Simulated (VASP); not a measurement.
Wanted: the native input for a VASP 6.6.1 run.

* Task: single point
* Functional: PBE
* Potentials or basis: VASP PAW PBE potentials, release 64 (P, Bi_d, In_d)
* Cutoff: 520 eV
* k mesh: 6 × 6 × 6
* Occupations: fermi-dirac, width 0.02 eV
* Spin: no spin polarisation
* Dipole correction: no
* Further INCAR settings: ALGO = Normal; EDIFF = 1e-07; NBANDS = 31

The structure of In2BiP lies in POSCAR:

```
In2BiP
1.0
    2.3217301412      1.3404515220      7.6658139037
   -2.3217301412      1.3404515220      7.6658139037
    0.0000000000     -2.6809030440      7.6658139037
P Bi In
1 1 2
Direct
    0.0003372066      0.0003372066      0.0003372066
    0.5006894431      0.5006894431      0.5006894431
    0.6337748342      0.6337748342      0.6337748342
    0.1151985161      0.1151985161      0.1151985161
```

This cell differs from its parent crystal: strain +4.1%.

The input as run:

INCAR

```
  PREC = Accurate
  ENCUT = 520
  EDIFF = 1E-7
  ISMEAR = -1
  SIGMA = 0.02
  LREAL = F
  LASPH = T
  NELM = 100
  ALGO = Normal
  ISIF = 2
  LWAVE = F
  LCHARG = T
  GGA = PE
  LELF = T
  LVHAR = T
  NBANDS = 31
```

KPOINTS

```
regular mesh
0
Gamma
  6 6 6
```

Potentials or basis: VASP PAW PBE potentials, release 64 (P, Bi_d, In_d).

Launch:

```bash
$ cat potpaw_PBE.64/P/POTCAR potpaw_PBE.64/Bi_d/POTCAR potpaw_PBE.64/In_d/POTCAR > POTCAR
$ mpirun -np 1 vasp_std > vasp.out
```

It gave:

The pressure is -2.7 GPa. The largest force is 0.123 eV/Å and the band gap on the k mesh is zero (bands 23 and 24 overlap by 0.25 eV).

Caveat: the cell differs from its parent crystal (strain +4.1%); spin-orbit coupling is left out, which moves the levels of the heavy elements.

It took 3.2 min on 1 thread of Intel(R) Xeon(R) 6975P-C (Granite Rapids), with other jobs on the host, peak memory 0.56 GiB.
